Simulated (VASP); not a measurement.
A run of VASP 6.6.1:

File INCAR:

```
PREC = Accurate
ENCUT = 600
EDIFF = 1E-6
ISMEAR = 0
SIGMA = 0.1
LREAL = F
LASPH = T
NELM = 120
ALGO = Normal
ISIF = 2
LWAVE = F
LCHARG = T
GGA = PE
LELF = T
LVHAR = T
NBANDS = 12
GGA_COMPAT = F
```

The input KPOINTS:

```
regular mesh
0
Gamma
  6 6 6
```

Contents of POSCAR:

```
SiF
1.0
    3.2928852300      0.0000000000      0.0000000000
    0.0000000000      3.2928852300      0.0000000000
    0.0000000000      0.0000000000      3.2928852300
Si F
1 1
Direct
    0.5000000000      0.5000000000      0.5000000000
    0.0000000000      0.0000000000      0.0000000000
```

Potentials or basis: VASP PAW PBE potentials, release 64 (Si, F).

The run is started by

```bash
$ cat potpaw_PBE.64/Si/POTCAR potpaw_PBE.64/F/POTCAR > POTCAR
$ mpirun -np 1 vasp_std > vasp.out
```

Hardware: 1 thread of AMD EPYC 7R13, with other jobs on the host.

Task: Estimate the wall time of this run.

Result: It took 14 s on 1 thread of AMD EPYC 7R13 (shared host), peak memory 0.12 GiB. Counts: scf iterations 15, k points 20.
